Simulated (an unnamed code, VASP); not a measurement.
**PbF2 in VASP and in the unnamed code**

```xyz
3
Lattice="3.2907 0.0000 0.0000 0.0000 3.2907 0.0000 0.0000 0.0000 6.4925" Properties=species:S:1:pos:R:3 pbc="T T T"
Pb    1.6453    1.6453    0.0000
F     0.0000    0.0000    1.2469
F     0.0000    0.0000    5.2456
```

Alike in both runs: task relaxation of cell and atoms; functional PBE; k mesh 8 × 8 × 4; occupations gaussian, width 0.02 eV; no spin polarisation.

```csv
,VASP,unnamed code
version,VASP 6.6.1,unnamed code
potentials or method,"VASP PAW PBE potentials, release 64 (Pb_d, F)","scalar-relativistic, plane waves, PAW"
plane-wave cutoff (eV),600,420
valence electrons in the cell,28,28
```

The unnamed code gave:

| Item | Value |
| --- | --- |
| gap on the k mesh at the Fermi level, each at its own relaxed structure (eV) | 3.01 |
| relaxed volume (Å³/atom) | 23.43 |
| relaxed length of the cell vector where the two differ most in proportion (Å) | 6.492 |

**Question.** Which values does VASP return?

**Answer.** gap on the k mesh at the Fermi level, each at its own relaxed structure (eV): 2.96; relaxed volume (Å³/atom): 21.52; relaxed length of the cell vector where the two differ most in proportion (Å): 5.987.

One of these differences is far larger than is usual between the two programs; its cause wasn't traced.

Neither program's run includes spin-orbit coupling.

How long it took:

|  | VASP | unnamed code |
| --- | --- | --- |
| wall time | not given | 3.5 s |
| run on | 1 core | 1 thread |
| processor | Intel Xeon Platinum 8488C (Sapphire Rapids) | Intel Xeon 6975P-C (Granite Rapids) |
| launch command | `mpirun -np 1 vasp_std > vasp.out` | `dft run input.yaml --threads 1 --pin off --max-ram 2560MiB --backend cpu --events-out ev --progress --plain --runs-dir out` |

Each run was timed once on a host shared with other jobs, which can slow it. The unnamed code's time covers its whole relaxation, of 2 steps. The unnamed code was a development build. These times show the scale of the cost.
